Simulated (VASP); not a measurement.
# Zr (P6_3/mmc) in VASP: single point with LDA

Aim: the single point of Zr with LDA.

Program: VASP 6.6.1. These are calculated values, not measurements. Logs are shortened: lines on timing, memory, paths and dates and some standing lists are left out, and cuts for length are marked.

### 1 The cell of the first run

Symmetry: P6_3/mmc, No. 194, hexagonal system. Conventional cell: a = 3.016 Å, b = 3.016 Å, c = 4.891 Å, α = 90.00°, β = 90.00°, γ = 120.00°. Within 4.0 Å of Zr (site symmetry -6m2) lie 12 Zr at 3.00 to 3.02 Å.

### 2 Single point, LDA (19.27 Å³/atom)

INCAR

```
PREC = Accurate
ENCUT = 500
EDIFF = 1E-6
ISMEAR = -1
SIGMA = 0.1
LREAL = False
LASPH = True
NELM = 120
ALGO = Normal
ISIF = 2
LWAVE = False
LCHARG = False
NBANDS = 19
GGA_COMPAT = False
```

KPOINTS

```
regular mesh
0
Gamma
  15 15 8
```

POSCAR

```
Zr
1.0
    3.0162426295      0.0000000000      0.0000000000
   -1.5081213148      2.6121427411      0.0000000000
    0.0000000000      0.0000000000      4.8907734477
Zr
2
Direct
    0.3333333333      0.6666666667      0.2500000000
    0.6666666667      0.3333333333      0.7500000000
```

Potentials or basis: VASP PAW LDA potentials, release 64 (Zr_sv).

Started as:

```bash
> cat potpaw_LDA.64/Zr_sv/POTCAR > POTCAR
> mpirun -np 1 vasp_std > vasp.out
```

OUTCAR:

```text
PREC = Accurate
   ENCUT = 500
   EDIFF = 1E-6
   ISMEAR = -1
   LREAL = False
   LASPH = True
   NELM = 120
   ISIF = 2

 ion  position               nearest neighbor table
   1  0.333  0.667  0.250-   2 3.00   2 3.00   2 3.00   2 3.00   2 3.00   2 3.00
   2  0.667  0.333  0.750-   1 3.00   1 3.00   1 3.00   1 3.00   1 3.00   1 3.00

  LATTYP: Found a hexagonal cell.
 ALAT       =     3.0162426295
 C/A-ratio  =     1.6214787895

  Lattice vectors:

 A1 = (   3.0162426295,   0.0000000000,   0.0000000000)
 A2 = (  -1.5081213148,   2.6121427411,   0.0000000000)
 A3 = (   0.0000000000,   0.0000000000,   4.8907734477)

Analysis of symmetry for initial positions (statically):
=====================================================================
 Subroutine PRICEL returns:
 Original cell was already a primitive cell.

 Routine SETGRP: Setting up the symmetry group for a
 hexagonal supercell.

 Subroutine GETGRP returns: Found 24 space group operations
 (whereof 12 operations were pure point group operations)
 out of a pool of 24 trial point group operations.

The static configuration has the point symmetry D_3d.
 The point group associated with its full space group is D_6h.

Analysis of symmetry for dynamics (positions and initial velocities):
=====================================================================
 Subroutine PRICEL returns:
 Original cell was already a primitive cell.

 Routine SETGRP: Setting up the symmetry group for a
 hexagonal supercell.

 Subroutine GETGRP returns: Found 24 space group operations
 (whereof 12 operations were pure point group operations)
 out of a pool of 24 trial point group operations.

The dynamic configuration has the point symmetry D_3d.
 The point group associated with its full space group is D_6h.

 Subroutine INISYM returns: Found 24 space group operations
 (whereof 12 operations are pure point group operations),
 and found     1 'primitive' translations

----------------------------------------------------------------------------------------

                                     Primitive cell

  volume of cell :      38.5337

  direct lattice vectors                    reciprocal lattice vectors
     3.016242630  0.000000000  0.000000000     0.331538315  0.191413736  0.000000000
    -1.508121315  2.612142741  0.000000000     0.000000000  0.382827471  0.000000000
     0.000000000  0.000000000  4.890773448     0.000000000  0.000000000  0.204466637

  length of vectors
     3.016242630  3.016242630  4.890773448     0.382827471  0.382827471  0.204466637

  position of ions in fractional coordinates (direct lattice)
     0.333333333  0.666666667  0.250000000
     0.666666667  0.333333333  0.750000000

  ion indices of the primitive-cell ions
   primitive index   ion index
                 1           1
                 2           2

----------------------------------------------------------------------------------------

 KPOINTS: regular mesh

Automatic generation of k-mesh.
 Grid dimensions read from file:
 generate k-points for:   15   15    8

 Generating k-lattice:

  Cartesian coordinates                     Fractional coordinates (reciprocal lattice)
     0.022102554  0.012760916  0.000000000     0.066666667  0.000000000  0.000000000
     0.000000000  0.025521831  0.000000000     0.000000000  0.066666667  0.000000000
     0.000000000  0.000000000  0.025558330     0.000000000  0.000000000  0.125000000

  Length of vectors
     0.025521831  0.025521831  0.025558330

  Shift w.r.t. Gamma in fractional coordinates (k-lattice)
     0.000000000  0.000000000  0.000000000

 Subroutine IBZKPT returns following result:
 ===========================================

 Found    135 irreducible k-points:

 Following reciprocal coordinates:
            Coordinates               Weight
  0.000000  0.000000  0.000000      1.000000
  0.066667 -0.000000  0.000000      6.000000
  0.133333 -0.000000  0.000000      6.000000
  0.200000 -0.000000  0.000000      6.000000
  0.266667 -0.000000  0.000000      6.000000
  0.333333  0.000000  0.000000      6.000000
[... 16 lines left out ...]
  0.333333  0.200000  0.000000     12.000000
  0.400000  0.200000  0.000000      6.000000
 [... further k-points ...]
   k-points           NKPTS =    135   k-points in BZ     NKDIM =    135   number of bands    NBANDS=     19
   number of dos      NEDOS =    301   number of ions     NIONS =      2
   total plane-waves  NPLWV =  20736
   dimension x,y,z NGX =    24 NGY =   24 NGZ =   36
   dimension x,y,z NGXF=    48 NGYF=   48 NGZF=   72
   ions per type =               2
   NGX,Y,Z   is equivalent  to a cutoff of  13.23, 13.23, 12.24 a.u.
   NGXF,Y,Z  is equivalent  to a cutoff of  26.46, 26.46, 24.47 a.u.
 SYSTEM =  unknown system
   PREC   = accura    normal or accurate (medium, high low for compatibility)
   ISTART =      0    job   : 0-new  1-cont  2-samecut
   ICHARG =      2    charge: 1-file 2-atom 10-const
   ISPIN  =      1    spin polarized calculation?
   LNONCOLLINEAR =      F non collinear calculations
   LSORBIT =      F    spin-orbit coupling
   LASPH  =      T    aspherical Exc in radial PAW
   ENCUT  =  500.0 eV  36.75 Ry    6.06 a.u.   5.50  5.50  8.92*2*pi/ulx,y,z
   NELM   =    120;   NELMIN=  2; NELMDL= -5     # of ELM steps
   EDIFF  = 0.1E-05   stopping-criterion for ELM
   LREAL  =      F    real-space projection
   EDIFFG = 0.1E-04   stopping-criterion for IOM
   NSW    =      0    number of steps for IOM
   IBRION =     -1    ionic relax: 0-MD 1-quasi-New 2-CG
   NFREE  =      0    steps in history (QN), initial steepest desc. (CG)
   ISIF   =      2    stress and relaxation
   ISYM   =      2    0-nonsym 1-usesym 2-fastsym
   POTIM  = 0.5000    time-step for ionic-motion
   TEBEG  =    0.0;   TEEND  =   0.0 temperature during run
   PSTRESS=    0.0 pullay stress
   NELECT =      24.0000    total number of electrons
   NUPDOWN=      -1.0000    fix difference up-down
   EMIN   =  10.00;   EMAX   =-10.00  energy-range for DOS
   EFERMI =   0.00;   METHOD = LEGACY
   ISMEAR =    -1;   SIGMA  =   0.10  broadening in eV -4-tet -1-fermi 0-gaus
   EFERMI_NEDOS =   21; number of points for ismear=-14 and -15
   IALGO  =     38    algorithm
   IMIX   =      4    mixing-type and parameters
     AMIX     =   0.40;   BMIX     =  1.00
     AMIX_MAG =   1.60;   BMIX_MAG =  1.00
  volume/ion in A,a.u.               =      19.27       130.02
  Fermi-wavevector in a.u.,A,eV,Ry     =   1.398079  2.641986 26.594281  1.954625
  Thomas-Fermi vector in A             =   2.521272
   LORBIT       =      0    0 simple, 1 ext, 2 COOP (PROOUT), +10 PAW based schemes
   GGA     = CA    functional components
   LHFCALC =     F    Hartree Fock is set to
   AEXX    =    0.0000 exact exchange contribution
   IVDW    =     0    specifies the selected vdW correction
   LEPSILON=     F    determine dielectric tensor
   LRPA    =     F    only Hartree local field effects (RPA)
 non-spin polarized calculation
  energy-cutoff  :      500.00
  volume of cell :       38.53
 maximum number of plane-waves:      1007
 NGX is ok and might be reduce to    24

 number of electron      23.9999999 magnetization

 Free energy of the ion-electron system (eV)
  ---------------------------------------------------
  ext. energy  EPLUGINS =         0.00000000
  ---------------------------------------------------
  free energy    TOTEN  =       -18.38953168 eV

  energy without entropy =      -18.32757197  energy(sigma->0) =      -18.35855182

 E-fermi :  11.0395     XC(G=0): -12.1830

 val. band max:       10.9956901111   @ k =   0.2000   0.2000   0.5000
 cond. band min:      11.0465466876   @ k =   0.0000   0.0000   0.5000
 fundamental gap:      0.0508565764
 Fermi energy:        11.0394766089

 k-point     1 :       0.0000    0.0000    0.0000
  band No.  band energies     occupation
      1     -37.2164      2.00000
      2     -36.8989      2.00000
      3     -16.2657      2.00000
      4     -14.7104      2.00000
      5     -14.7104      2.00000
      6     -14.4958      2.00000
[... 11 lines left out ...]
     18      13.6702      0.00000
     19      16.4556      0.00000

 k-point     2 :       0.0667   -0.0000    0.0000
  band No.  band energies     occupation
      1     -37.2051      2.00000
      2     -36.8934      2.00000
      3     -16.2414      2.00000
      4     -14.7712      2.00000
      5     -14.7295      2.00000
      6     -14.5459      2.00000
[... 11 lines left out ...]
     18      13.5219      0.00000
     19      16.5714      0.00000

 k-point     3 :       0.1333   -0.0000    0.0000
  band No.  band energies     occupation
      1     -37.1725      2.00000
      2     -36.8783      2.00000
      3     -16.1704      2.00000
      4     -14.9420      2.00000
      5     -14.7817      2.00000
      6     -14.7176      2.00000
[... 11 lines left out ...]
     18      13.3322      0.00000
     19      16.8331      0.00000

 k-point     4 :       0.2000   -0.0000    0.0000
  band No.  band energies     occupation
      1     -37.1229      2.00000
      2     -36.8570      2.00000
      3     -16.0587      2.00000
      4     -15.1907      2.00000
      5     -14.9595      2.00000
      6     -14.8550      2.00000
[... 11 lines left out ...]
     18      14.0010      0.00000
     19      17.1073      0.00000

 k-point     5 :       0.2667   -0.0000    0.0000
  band No.  band energies     occupation
      1     -37.0631      2.00000
      2     -36.8347      2.00000
      3     -15.9164      2.00000
      4     -15.4714      2.00000
      5     -15.2235      2.00000
      6     -14.9353      2.00000
[... 11 lines left out ...]
     18      14.8750      0.00000
     19      17.3225      0.00000
[... 334 lines left out ...]
      2     -36.8132      2.00000
      3     -15.7175      2.00000
      4     -15.5979      2.00000
      5     -15.5542      2.00000
      6     -15.0536      2.00000
[... 11 lines left out ...]
     18      16.9072      0.00000
     19      16.9971      0.00000

 k-point    22 :       0.2667    0.2000    0.0000
  band No.  band energies     occupation
      1     -36.9346      2.00000
      2     -36.8059      2.00000
      3     -15.7652      2.00000
      4     -15.6195      2.00000
      5     -15.5674      2.00000
      6     -15.1862      2.00000
[... 11 lines left out ...]
     18      16.9366      0.00000
     19      18.0835      0.00000

 k-point    23 :       0.3333    0.2000    0.0000
  band No.  band energies     occupation
      1     -36.8932      2.00000
      2     -36.8071      2.00000
      3     -15.8786      2.00000
      4     -15.6335      2.00000
      5     -15.4308      2.00000
      6     -15.3082      2.00000
[... 11 lines left out ...]
     18      16.8975      0.00000
     19      18.9938      0.00000

 k-point    24 :       0.4000    0.2000    0.0000
  band No.  band energies     occupation
      1     -36.8753      2.00000
      2     -36.8108      2.00000
      3     -15.9182      2.00000
      4     -15.6282      2.00000
      5     -15.3642      2.00000
      6     -15.3624      2.00000
[... 11 lines left out ...]
     18      16.8780      0.00000
     19      19.2016      0.00000

 [... further k-points ...]

------------------------ aborting loop because EDIFF is reached ----------------------------------------

  FORCE on cell =-STRESS in cart. coord.  units (eV):
  Direction    XX          YY          ZZ          XY          YZ          ZX
  --------------------------------------------------------------------------------------
  -------------------------------------------------------------------------------------
  Total        3.5399789      3.5399789      4.1968064     -0.0000000      0.0000000      0.0000000
  in kB      147.1873635    147.1873635    174.4973309     -0.0000000      0.0000000      0.0000000
  external PRESSURE =     156.2906860 kB  Pullay stress =       0.0000000 kB

 VOLUME and BASIS-vectors are now :
 -----------------------------------------------------------------------------
  energy-cutoff  :      500.00
  volume of cell :       38.53
      direct lattice vectors                 reciprocal lattice vectors
     3.016242630  0.000000000  0.000000000     0.331538315  0.191413736  0.000000000
    -1.508121315  2.612142741  0.000000000     0.000000000  0.382827471  0.000000000
     0.000000000  0.000000000  4.890773448     0.000000000  0.000000000  0.204466637

 POSITION                                       TOTAL-FORCE (eV/Angst)
 -----------------------------------------------------------------------------------
     -0.00000      1.74143      1.22269         0.000000     -0.000000      0.000000
      1.50812      0.87071      3.66808        -0.000000      0.000000      0.000000
 -----------------------------------------------------------------------------------
    total drift:                                0.000000     -0.000000      0.000000

  FREE ENERGIE OF THE ION-ELECTRON SYSTEM (eV)
  ---------------------------------------------------
  free  energy   TOTEN  =       -18.3895316756 eV

  energy  without entropy=      -18.3275719741  energy(sigma->0) =      -18.35855182
```

It took 55 s on 1 thread of Intel Xeon 8481C, shared host; peak memory 0.19 GiB.

What came out:

| Quantity | Value |
| --- | --- |
| Free energy | -18.3895 eV |
| Pressure | 15.6 GPa |
| Band gap on the k mesh | zero (bands 12 and 13 overlap by 1.34 eV) |

Levels at points of the mesh, in eV from the Fermi level:
```csv
k point,band 8,band 9,band 10,band 11,band 12,band 13,band 14,band 15,band 16,band 17
"(0.00, 0.00, 0.00)",-25.52,-5.83,-3.53,0.88,0.89,0.89,1.73,1.73,2.05,2.63
"(0.00, 0.00, 0.50)",-25.64,-3.94,-3.94,0.01,0.01,0.81,0.81,0.81,0.81,4.83
```

Caveat: the cell stands under pressure.

The gap in the log of VASP goes by the Fermi energy; the results here count the filled bands.